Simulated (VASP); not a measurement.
A run of VASP 6.6.1 is set up as follows.

Contents of INCAR:

```
SYSTEM = Si4W2Cl
ALGO = Normal
DIPOL = 0.5 0.5 0.364
EDIFF = 1E-6
ENCUT = 520
GGA = PE
IDIPOL = 3
ISIF = 2
ISMEAR = 0
LASPH = .True.
LCHARG = .False.
LDIPOL = .True.
LREAL = .False.
LWAVE = .False.
NBANDS = 34
NELM = 100
PREC = Accurate
SIGMA = 0.1
```

Contents of KPOINTS:

```
k-points
0
Gamma
  8 8 1
  0 0 0
```

POSCAR

```
Si4W2Cl
1.0
    3.2290359795      0.0000000000      0.0000000000
    0.0000000000      3.2290359795      0.0000000000
    0.0000000000      0.0000000000     21.9368337387
Si W Cl
4 2 1
Direct
    0.0000000000      0.0000000000      0.1823417202
    0.0000000000      0.0000000000      0.3010024140
    0.5000000000      0.5000000000      0.3590131320
    0.5000000000      0.5000000000      0.4757675544
    0.5000000000      0.5000000000      0.2416720671
    0.0000000000      0.0000000000      0.4178417948
    0.6250000000      0.6250000000      0.5671599515
```

Potentials or basis: VASP PAW PBE potentials, release 64 (Si, W_sv, Cl).

Run with:

```sh
$ cat potpaw_PBE.64/Si/POTCAR potpaw_PBE.64/W_sv/POTCAR potpaw_PBE.64/Cl/POTCAR > POTCAR
$ mpirun -np 1 vasp_std > vasp.out
```

(1) Predict the band gap on the k mesh.

(2) Predict the largest force.

Results:

(1) zero (an odd number of electrons rules out a gap without spin polarisation).

(2) 0.663 eV/Å.

Caveat: spin-orbit coupling is left out, which moves the levels of the heavy elements; an odd number of electrons without spin polarisation forces a metal; a magnetic or distorted state may lie lower.

Time and hardware: the PBE single point behind this (7 atoms in its input) needed 8.6 min of wall time on one MPI rank of Intel Xeon 8259CL. The host was shared with other jobs, which can slow a run.
